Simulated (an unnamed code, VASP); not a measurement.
**AlNi3: VASP beside the unnamed code**

```
CELL_PARAMETERS angstrom
3.42648 0.00000 0.00000
0.00000 3.42648 0.00000
0.00000 0.00000 3.42648
ATOMIC_POSITIONS crystal
Al 0.00000 0.00000 0.00000
Ni 0.00000 0.50000 0.50000
Ni 0.50000 0.00000 0.50000
Ni 0.50000 0.50000 0.00000
```

Change from the starting cell: volume scaled by 0.92, PAW files.

Alike in both runs: task single point; functional PBE; k mesh 10 × 10 × 10; occupations fermi-dirac, width 0.03 eV; collinear spin.

|  | VASP | unnamed code |
| --- | --- | --- |
| version | VASP 6.6.1 | unnamed code |
| potentials or method | VASP PAW PBE potentials, release 64 (Al, Ni) | PAW with the unnamed code's default frozen-core files, scalar-relativistic |
| plane-wave cutoff (eV) | 520 | 420 |
| valence electrons in the cell | 33 | 57 |

The unnamed code gave:

* pressure (GPa): 28.9
* net moment per atom (μB): 0.18
* size of the moment on the site where the two differ most (μB): 0.26

What did VASP give for the same quantities?

Pressure (GPa): 28.6; net moment per atom (μB): 0.17; size of the moment on the site where the two differ most (μB): 0.24.

Site moments also hang on the region over which each program counts them. Both programs put the cell under a high pressure, so it lies far from rest at this level. The functional is the same, so the differences come from potentials, cutoffs and numerics. VASP's potentials hold 33 valence electrons a cell and the unnamed code's 57, so a difference there can come from the potentials and not from the codes.

Cost of the runs:

- unnamed code: 9.3 s of wall time on 2 threads of an Intel Xeon Platinum 8375C (Ice Lake), started by `dft run input.yaml --threads 2 --pin off --max-ram 6144MiB --backend cpu --events-out ev --progress --plain --runs-dir out`.

Each run was timed once on a host shared with other jobs, which can slow it. A run may also have computed things that aren't shown. The unnamed code was a development build. These times show the scale of the cost.
